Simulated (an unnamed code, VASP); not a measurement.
Two plane-wave programs on MgI2

```
Mg I
1.0
     4.15370    0.00000    0.00000
    -2.07685    3.59721    0.00000
     0.00000    0.00000    6.86200
Mg I
1 2
Cartesian
  0.0000 0.0000 0.0000
  0.0000 2.3981 5.1989
  2.0769 1.1991 1.6631
```

Alike in both runs: task relaxation of cell and atoms; functional PBE; k mesh 6 × 6 × 4; occupations gaussian, width 0.02 eV; no spin polarisation.

|  | VASP | unnamed code |
| --- | --- | --- |
| version | VASP 6.6.1 | unnamed code |
| potentials or method | VASP PAW PBE potentials, release 64 (Mg, I), cutoff 600 eV | scalar-relativistic, plane waves, PAW |
| valence electrons in the cell | 16 | 44 |

The unnamed code gave:

* gap on the k mesh at the Fermi level, each at its own relaxed structure (eV): 3.63
* relaxed volume (Å³/atom): 40.24
* relaxed cell length with the largest relative difference (Å): 7.874

Question: What did VASP give for the same quantities?

Answer: gap on the k mesh at the Fermi level, each at its own relaxed structure (eV): 3.61; relaxed volume (Å³/atom): 39.76; relaxed cell length with the largest relative difference (Å): 7.799.

VASP's potentials hold 16 valence electrons a cell and the unnamed code's 44, so a difference there can come from the potentials and not from the codes.

Spin-orbit coupling is off throughout. Noted on VASP's run: the volume moved by over 15 %.

Cost of the runs:

|  | VASP | unnamed code |
| --- | --- | --- |
| wall time | not given | 71 s |
| run on | 1 core | 1 thread |
| processor | virtual AMD Turin | Arm Neoverse V1 |
| launch command | `mpirun -np 1 vasp_std > vasp.out` | `dft run input.yaml --threads 1 --pin off --max-ram 2560MiB --backend cpu --events-out ev --progress --plain --runs-dir out` |

Each time is that of a single run on a host shared with other jobs, which can slow it. The unnamed code's time covers its whole relaxation, of 13 steps. The unnamed code was a development build.
